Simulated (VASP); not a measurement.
Runs of VASP 6.6.1 on InAs. It takes space group F-43m (No. 216, cubic). Conventional cell: a = 6.036 Å, b = 6.036 Å, c = 6.036 Å, α = 90.00°, β = 90.00°, γ = 90.00°. In (site symmetry -43m) has 4 As at 2.61 Å within 3.4 Å. As (site symmetry -43m) has 4 In at 2.61 Å within 3.4 Å. 

| k mesh | gap on the mesh (eV) | pressure (GPa) |
| --- | --- | --- |
| 6 × 6 × 6 | 0.28 | 2.2 |
| 3 × 3 × 3 | (a) | (b) |
| 4 × 4 × 4 | 0.27 | 2.4 |
| 5 × 5 × 5 | 0.28 | 2.3 |

Alike in all rows: task single point; level r2SCAN; potentials or basis VASP PAW PBE potentials, release 64 (In_d, As); no spin polarisation; cell as given; cutoff (eV) 550; smearing gaussian 0.01 eV.

Question: Fill in the values left out.

Answer: (a) 0.25; (b) 3.0.

Caveats: some runs use coarse meshes; semilocal functionals underestimate gaps, and a narrow one can read as zero; the PAW data sets were made with another functional, which shifts forces and pressure a little; spin-orbit coupling is left out, which moves the levels of the heavy elements.

A k mesh can miss the band edges, and the runs leave out spin-orbit coupling on As, In.

Time and hardware: 4 timed runs behind this (r2SCAN single point; inputs of 2 atoms) took 29 to 82 s of wall time each, on one MPI rank of AMD EPYC 7R13 (Zen 3). Launch command: `mpirun -np 1 vasp_std > vasp.out`. The hosts were shared with other jobs, which can slow a run.
